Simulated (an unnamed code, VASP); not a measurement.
Two plane-wave programs on Ga2AsP

Contents of INCAR:

```
SYSTEM = Ga2AsP
  PREC = Accurate
  ENCUT = 500
  EDIFF = 1E-6
  ISMEAR = 0
  SIGMA = 0.01
  LREAL = .False.
  LASPH = .True.
  NELM = 120
  ALGO = Normal
  ISIF = 2
  LWAVE = .False.
  LCHARG = .False.
  NBANDS = 26
  GGA_COMPAT = .False.
```

KPOINTS

```
Automatic mesh
0
Gamma
  4 4 4
  0 0 0
```

The input POSCAR:

```
Ga2AsP
1.0
    3.9313280010      0.0000000000      0.0000000000
    0.0000000000      3.9313280010      0.0000000000
    0.0000000000      0.0000000000      5.5531814462
P Ga As
1 2 1
Direct
    0.0000000000      0.0000000000      0.0000000000
    0.0000000000      0.5000000000      0.7585251816
    0.5000000000      0.0000000000      0.2414748184
    0.5000000000      0.5000000000      0.5000000000
```

Input for the unnamed code:

```yaml
crystal:
  lattice:
    - [3.931328001, 0.0, 0.0]
    - [0.0, 3.931328001, 0.0]
    - [0.0, 0.0, 5.5531814462]
  atoms:
    - { symbol: P, position: [0.0, 0.0, 0.0] }
    - { symbol: Ga, position: [0.0, 0.5, 0.7585251816] }
    - { symbol: As, position: [0.5, 0.5, 0.5] }
    - { symbol: Ga, position: [0.5, 0.0, 0.2414748184] }
kpoints:
  mp_grid: { grid: [4, 4, 4] }
hamiltonian:
  xc: lda
scf:
  occupations: { method: fixed }
  n_extra_bands: 5
output:
  forces: true
  stress: true
  eigenvalues: true
```

Alike in both runs: task single point; functional LDA; k mesh 4 × 4 × 4; no spin polarisation.

```csv
,VASP,unnamed code
version,VASP 6.6.1,unnamed code
potentials or method,"VASP PAW LDA potentials, release 64 (P, Ga_d, As)",plane waves
plane-wave cutoff (eV),500,420
occupations,"gaussian, width 0.01 eV",fixed
valence electrons in the cell,36,46
```

```tsv
	VASP	unnamed code	unnamed code less VASP
gap on the k mesh at the Fermi level (eV)	0.89	0.86	-0.034
pressure (GPa)	-2.2	-2.5	-0.25
rms of the force components (eV/Å)	0.007	0.000	-0.0069
```

LDA's correlation is that of Perdew and Zunger in VASP and of Perdew and Wang (1992) in the unnamed code. VASP's potentials hold 36 valence electrons a cell and the unnamed code's 46, so a difference there can come from the potentials and not from the codes.

Time and hardware:

|  | unnamed code | VASP |
| --- | --- | --- |
| wall time | 2.4 s | not given |
| run on | 4 threads | 1 core |
| processor | Arm Neoverse N1 | Intel Xeon Platinum 8259CL (Skylake/Cascade Lake) |
| launch command | `dft run input.yaml --threads 4 --pin off --max-ram 3686MiB --backend cpu --events-out ev --progress --plain --runs-dir out` | `mpirun -np 1 vasp_std > vasp.out` |

Each run was timed once on a shared host, so it is rough. A time includes anything else that the run computed. The unnamed code was a development build. These times show the scale of the cost.
